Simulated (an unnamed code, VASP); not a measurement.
**AlCl: VASP beside the unnamed code**

```
Al Cl
1.0
     0.00000    2.84863    2.84863
     2.84863    0.00000    2.84863
     2.84863    2.84863    0.00000
Al Cl
1 1
Direct
  0.48644 0.50957 0.49863
  0.98698 0.00240 0.01172
```

Change from the starting cell: atoms moved at random, drawn with an rms of 0.05 Å.

Alike in both runs: task single point; functional PBE; k mesh 8 × 8 × 8; occupations fermi-dirac, width 0.05 eV; no spin polarisation.

|  | VASP | unnamed code |
| --- | --- | --- |
| version | VASP 6.6.1 | unnamed code |
| potentials or method | VASP PAW PBE potentials, release 64 (Al, Cl), cutoff 520 eV | all-electron LAPW, scalar-relativistic |

```csv
,VASP,unnamed code,unnamed code less VASP
gap on the k mesh at the Fermi level (eV),0.53,0.53,+0.005
least direct gap on the mesh (eV),0.53,0.53,+0.005
pressure (GPa),5.7,5.7,-0.01
rms of the force components (eV/Å),0.019,0.018,-0.0003
```

Atom by atom the forces differ by 0.000 eV/Å (rms over components). The unnamed code ran all-electron here, and VASP with PAW potentials.

Cost of the runs:

|  | VASP | unnamed code |
| --- | --- | --- |
| wall time | not given | 27 s |
| run on | 1 core | 1 thread |
| processor | Intel Xeon Platinum 8488C (Sapphire Rapids) | Arm Neoverse V2 |
| launch command | `mpirun -np 1 vasp_std > vasp.out` | `dft run input.yaml --threads 1 --pin off --max-ram 3072MiB --backend cpu --events-out ev --progress --plain --runs-dir out` |

Each time is that of a single run on a host shared with other jobs, which can slow it. A time includes anything else that the run computed. The unnamed code was a development build. These times show the scale of the cost.
